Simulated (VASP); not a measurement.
A run of VASP 6.6.1 is set up as follows.

File INCAR:

```
PREC = Accurate ; ENCUT = 500
EDIFF = 1E-6 ; ISMEAR = -1
SIGMA = 0.1 ; LREAL = False
LASPH = True ; NELM = 200
ALGO = Normal ; ISIF = 2
LWAVE = False ; LCHARG = False
ISPIN = 2 ; MAGMOM = 1 1
LORBIT = 11 ; LMAXMIX = 4
GGA = B5 ; ALDAX = 1.0
AGGAX = 1.0 ; AGGAC = 1.0
ALDAC = 0.0 ; NBANDS = 23
GGA_COMPAT = False
```

File KPOINTS:

```
regular mesh
0
Gamma
  6 6 3
```

The input POSCAR:

```
Zr
1.0
    3.2691499476      0.0000000000      0.0000000000
   -1.6345749738      2.8311669034      0.0000000000
    0.0000000000      0.0000000000      5.2206534148
Zr
2
Direct
    0.3333333333      0.6666666667      0.2500000000
    0.6666666667      0.3333333333      0.7500000000
```

Potentials or basis: VASP PAW PBE potentials, release 64 (Zr_sv).

The run is started by

```sh
$ cat potpaw_PBE.64/Zr_sv/POTCAR > POTCAR
$ mpirun -np 1 vasp_std > vasp.out
```

Predict the band gap on the k mesh.

zero (filled and empty bands overlap).

Estimate the net moment.

0.00 μB per cell.

Estimate the pressure.

0.6 GPa.

Stress tensor (GPa, compression positive):
```
0.68 0.00 0.00
0.00 0.68 0.00
0.00 0.00 0.38
```

Caveat: the k points lie up to 0.40 Å⁻¹ apart, too coarse for converged energies and pressures of a metal; the PAW data sets were made with another functional, which shifts forces and pressure a little.

Cost: the BLYP single point behind this (2 atoms in its input) took 48 s of wall time on one MPI rank of Intel Xeon (Emerald Rapids). The host was shared with other jobs.
